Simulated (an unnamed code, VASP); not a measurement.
# One calculation of Ti2H3, two programs

The input INCAR:

```
PREC     = Accurate       # precision mode
ENCUT    = 520            # plane-wave cutoff, eV
EDIFF    = 1E-6           # SCF threshold, eV
ISMEAR   = 1              # smearing method
SIGMA    = 0.1            # smearing width, eV
LREAL    = F              # projectors in reciprocal space
LASPH    = T              # aspherical terms in the spheres
NELM     = 60             # most SCF steps
ALGO     = Normal         # electronic algorithm
ISIF     = 2              # what is computed and relaxed
LWAVE    = F              # write WAVECAR
LCHARG   = F              # write CHGCAR
GGA      = PS             # functional
NBANDS   = 38             # bands
```

Contents of KPOINTS:

```
Automatic mesh
0
Gamma
  5 5 5
```

File POSCAR:

```
Ti2H3
1.0
    4.3428480000      0.0000000000      0.0000000000
    0.0000000000      4.3428480000      0.0000000000
    0.0000000000      0.0000000000      4.3858920000
Ti H
4 6
Direct
    0.7381010000      0.2618990000      0.0000000000
    0.2618990000      0.7381010000      0.0000000000
    0.2618990000      0.2618990000      0.5000000000
    0.7381010000      0.7381010000      0.5000000000
    0.5000000000      0.0000000000      0.7500000000
    0.5000000000      0.0000000000      0.2500000000
    0.0000000000      0.5000000000      0.7500000000
    0.0000000000      0.5000000000      0.2500000000
    0.0000000000      0.0000000000      0.7500000000
    0.0000000000      0.0000000000      0.2500000000
```

Input for the unnamed code:

```yaml
crystal:
  lattice:
    - [4.342848, 0.0, 0.0]
    - [0.0, 4.342848, 0.0]
    - [0.0, 0.0, 4.385892]
  atoms:
    - { symbol: Ti, position: [0.738101, 0.261899, 0.0] }
    - { symbol: Ti, position: [0.261899, 0.738101, 0.0] }
    - { symbol: Ti, position: [0.261899, 0.261899, 0.5] }
    - { symbol: Ti, position: [0.738101, 0.738101, 0.5] }
    - { symbol: H, position: [0.5, 0.0, 0.75] }
    - { symbol: H, position: [0.5, 0.0, 0.25] }
    - { symbol: H, position: [0.0, 0.5, 0.75] }
    - { symbol: H, position: [0.0, 0.5, 0.25] }
    - { symbol: H, position: [0.0, 0.0, 0.75] }
    - { symbol: H, position: [0.0, 0.0, 0.25] }
kpoints:
  mp_grid:
    grid: [5, 5, 5]
hamiltonian:
  xc: pbesol
scf:
  occupations:
    method: cold
    width: 0.1
basis:
  ecutwfc: 470
output:
  forces: true
  stress: true
  eigenvalues: true
```

Alike in both runs: task single point; functional PBEsol; k mesh 5 × 5 × 5; no spin polarisation.

|  | VASP | unnamed code |
| --- | --- | --- |
| version | VASP 6.6.1 | unnamed code |
| potentials or method | VASP PAW PBE potentials, release 64 (Ti_sv, H), cutoff 520 eV | plane waves, PAW |
| occupations | methfessel-paxton of order 1, width 0.1 eV | cold, width 0.1 eV |
| valence electrons in the cell | 54 | 54 |

```tsv
	VASP	unnamed code	unnamed code less VASP
gap on the k mesh at the Fermi level (eV)	none	none	-
pressure (GPa)	-3.2	-3.1	+0.04
traceless stress, the component that is largest in VASP (GPa)	0.22	0.23	+0.008
rms of the force components (eV/Å)	0.020	0.023	+0.0031
```

VASP's potentials were made for PBE, not for PBEsol. Atom by atom the forces differ by 0.003 eV/Å (rms over components). A gap of «none» marks a metal or a gap that the smearing closes.

How long it took:

|  | unnamed code | VASP |
| --- | --- | --- |
| wall time | 3 s | not given |
| run on | 1 thread | 1 core |
| processor | Arm Neoverse V2 | Intel Xeon Platinum 8259CL (Skylake/Cascade Lake) |
| launch command | not recorded | `mpirun -np 1 vasp_std > vasp.out` |

Each run was timed once on a host shared with other jobs, which can slow it. A run may also have computed things that aren't shown. The unnamed code was a development build.
